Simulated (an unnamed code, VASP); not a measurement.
## One calculation of CaSi2N3, two programs

Contents of INCAR:

```
PREC     = Accurate       # precision mode
ENCUT    = 520            # plane-wave cutoff, eV
EDIFF    = 1E-6           # SCF threshold, eV
ISMEAR   = 0              # smearing method
SIGMA    = 0.1            # smearing width, eV
LREAL    = F              # projectors in reciprocal space
LASPH    = T              # aspherical terms in the spheres
NELM     = 60             # most SCF steps
ALGO     = Normal         # electronic algorithm
ISIF     = 2              # what is computed and relaxed
LWAVE    = F              # write WAVECAR
LCHARG   = T              # write CHGCAR
GGA      = PE             # functional
LELF     = T              # ELF
LVHAR    = T            
NBANDS   = 26             # bands
```

File KPOINTS:

```
regular mesh
0
Gamma
  6 6 6
```

File POSCAR:

```
CaSi2N3
1.0
    5.4403391200      0.0000000000      0.0000000000
   -2.7201695600      4.7114718800      0.0000000000
    0.0000000000      0.0000000000      3.1894089600
Ca Si N
1 2 3
Direct
    0.0000000000      0.0000000000      0.5000000000
    0.6666666700      0.3333333300      0.5000000000
    0.3333333300      0.6666666700      0.5000000000
    0.0000000000      0.5000000000      0.0000000000
    0.5000000000      0.5000000000      0.0000000000
    0.5000000000      0.0000000000      0.0000000000
```

Input for the unnamed code:

```yaml
crystal:
  lattice:
    - [5.44033912, 0.0, 0.0]
    - [-2.72016956, 4.71147188, 0.0]
    - [0.0, 0.0, 3.18940896]
  atoms:
    - { symbol: Ca, position: [0.0, 0.0, 0.5] }
    - { symbol: Si, position: [0.66666667, 0.33333333, 0.5] }
    - { symbol: Si, position: [0.33333333, 0.66666667, 0.5] }
    - { symbol: "N", position: [0.0, 0.5, 0.0] }
    - { symbol: "N", position: [0.5, 0.5, 0.0] }
    - { symbol: "N", position: [0.5, 0.0, 0.0] }
basis:
  ecutwfc: 420
kpoints:
  mp_grid: { grid: [6, 6, 6] }
hamiltonian:
  xc: pbe
scf:
  occupations: { method: gaussian, width: 0.1 }
  lower_state_search: "off"
output:
  forces: true
  stress: true
  eigenvalues: true
```

Change from the starting cell: species swapped into the DyB2Rh3 type (P6/mmm, No. 191).

Alike in both runs: task single point; functional PBE; k mesh 6 × 6 × 6; occupations gaussian, width 0.1 eV; no spin polarisation.

```csv
,VASP,unnamed code
version,VASP 6.6.1,unnamed code
potentials or method,"VASP PAW PBE potentials, release 64 (Ca_sv, Si, N)","scalar-relativistic, plane waves, PAW"
plane-wave cutoff (eV),520,420
valence electrons in the cell,33,33
```

```csv
,VASP,unnamed code,unnamed code less VASP
gap on the k mesh at the Fermi level (eV),none,none,-
pressure (GPa),-21.0,-21.1,-0.07
"traceless stress, the component that is largest in VASP (GPa)",-36.22,-36.28,-0.062
```

A gap of «none» marks a metal or a gap that the smearing closes.

Time and hardware:

- unnamed code: 3.4 s of wall time on 1 thread of an Arm Neoverse V1, started by `dft run input.yaml --threads 1 --pin off --max-ram 2560MiB --backend cpu --events-out ev --progress --plain --runs-dir out`.

Each run was timed once on a host shared with other jobs, which can slow it. A run may also have computed things that aren't shown. The unnamed code was a development build. These times show the scale of the cost.
